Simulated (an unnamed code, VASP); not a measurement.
# ZnSe: VASP beside the unnamed code

POSCAR

```
ZnSe
1.0
    0.0000000000      2.7757722707      2.7757722707
    2.7757722707      0.0000000000      2.7757722707
    2.7757722707      2.7757722707      0.0000000000
Zn Se
1 1
Direct
    0.0000000000      0.0000000000      0.0000000000
    0.2500000000      0.2500000000      0.2500000000
```

INCAR.step1

```
SYSTEM = ZnSe
ALGO = Normal
EDIFF = 1E-5
ENCUT = 520
GGA = PE
ISIF = 2
ISMEAR = 0
LASPH = .TRUE.
LREAL = .FALSE.
LWAVE = .TRUE.
NBANDS = 16
NELM = 80
PREC = Accurate
SIGMA = 0.01
```

Contents of INCAR.step2:

```
SYSTEM = ZnSe
ALGO = Normal
EDIFF = 1E-6
ENCUT = 520
GGA = PE
HFSCREEN = 0.2079
ISIF = 2
ISMEAR = 0
ISTART = 1
LASPH = .TRUE.
LCHARG = .TRUE.
LELF = .TRUE.
LHFCALC = .TRUE.
LREAL = .FALSE.
LVHAR = .TRUE.
LWAVE = .FALSE.
NBANDS = 16
NELM = 80
PREC = Accurate
PRECFOCK = Normal
SIGMA = 0.01
```

Contents of KPOINTS:

```
k-points
0
G
  6 6 6
  0 0 0
```

Input for the unnamed code:

```yaml
crystal:
  lattice:
    - [0.0, 2.7757722707, 2.7757722707]
    - [2.7757722707, 0.0, 2.7757722707]
    - [2.7757722707, 2.7757722707, 0.0]
  atoms:
    - { symbol: Zn, position: [0.0, 0.0, 0.0] }
    - { symbol: Se, position: [0.25, 0.25, 0.25] }
kpoints:
  mp_grid: { grid: [6, 6, 6] }
  band_path:
    path:
      - [0.0, 0.0, 0.0]
      - [-0.5, -0.5, 0.0]
      - [-0.375, -0.375, 0.25]
      - [-0.375, 0.0, 0.375]
      - [0.0, 0.0, 0.5]
      - [-0.5, -0.25, 0.25]
    npoints: 1
hamiltonian:
  xc: hse06
scf:
  occupations: { method: fixed }
  n_extra_bands: 4
output:
  forces: true
  stress: true
  eigenvalues: true
```

Change from the starting cell: hydrostatic strain -2.0%.

Alike in both runs: task single point; functional HSE06; k mesh 6 × 6 × 6; no spin polarisation.

```csv
,VASP,unnamed code
version,VASP 6.6.1,unnamed code
potentials or method,"VASP PAW PBE potentials, release 64 (Zn, Se)","plane waves, PAW"
plane-wave cutoff (eV),520,420
occupations,"gaussian, width 0.01 eV",fixed
valence electrons in the cell,18,28
```

The unnamed code gave:

| Quantity | Value |
| --- | --- |
| gap on the k mesh at the Fermi level (eV) | 2.70 |
| pressure (GPa) | 5.9 |

Problem. What did VASP give for the same quantities?

Solution. gap on the k mesh at the Fermi level (eV): 2.69; pressure (GPa): 5.9.

VASP's potentials hold 18 valence electrons a cell and the unnamed code's 28, so a difference there can come from the potentials and not from the codes. The unnamed code's warnings: stress exchange threshold loose, stress scf threshold loose.

Time and hardware:

|  | VASP | unnamed code |
| --- | --- | --- |
| wall time | not given | 57 s |
| run on | 1 core | 2 threads |
| processor | Intel Xeon 8259CL | AMD EPYC 7R13 (Zen 3) |
| GPUs | none | 1 NVIDIA H100 GPU |
| launch command | `mpirun -np 1 vasp_std > vasp.out` | not recorded |

Each time is that of a single run on a shared host, so it is rough. A run may also have computed things that aren't shown. The unnamed code was a development build.
